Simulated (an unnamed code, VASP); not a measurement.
**One calculation of ZrPdSe3, two programs**

```
Zr Pd Se
1.0
     4.79845    0.00000    0.00000
     0.00000    4.79845    0.00000
     0.00000    0.00000    4.79845
Zr Pd Se
1 1 3
Direct
  0.00000 0.00000 0.00000
  0.50000 0.50000 0.50000
  0.50000 0.00000 0.00000
  0.00000 0.50000 0.00000
  0.00000 0.00000 0.50000
```

Change from the starting cell: species swapped into the CuAgF3 type (Pm-3m, No. 221).

Alike in both runs: task relaxation of cell and atoms; functional PBE; k mesh 4 × 4 × 4; occupations gaussian, width 0.1 eV; no spin polarisation.

|  | VASP | unnamed code |
| --- | --- | --- |
| version | VASP 6.6.1 | unnamed code |
| potentials or method | VASP PAW PBE potentials, release 64 (Zr_sv, Pd, Se), cutoff 600 eV | scalar-relativistic, plane waves, PAW |
| valence electrons in the cell | 40 | 78 |

```csv
,VASP,unnamed code,unnamed code less VASP
"gap on the k mesh at the Fermi level, each at its own relaxed structure (eV)",none,none,-
relaxed volume (Å³/atom),27.92,27.94,+0.023
relaxed cell length with the largest relative difference (Å),5.187,5.189,+0.0014
```

A gap of «none» marks a metal or a gap that the smearing closes. VASP's potentials hold 40 valence electrons a cell and the unnamed code's 78, so a difference there can come from the potentials and not from the codes.

Noted on VASP's run: the volume moved by over 15 %.

Cost of the runs:

|  | VASP | unnamed code |
| --- | --- | --- |
| wall time | not given | 23 s |
| run on | 1 core | 1 thread |
| processor | Intel Xeon 6975P-C (Granite Rapids) | Arm Neoverse V1 |
| launch command | `mpirun -np 1 vasp_std > vasp.out` | `dft run input.yaml --threads 1 --pin off --max-ram 2560MiB --backend cpu --events-out ev --progress --plain --runs-dir out` |

Each time is that of a single run on a shared host, so it is rough. The unnamed code's time covers its whole relaxation, of 5 steps. The unnamed code was a development build. These times show the scale of the cost.
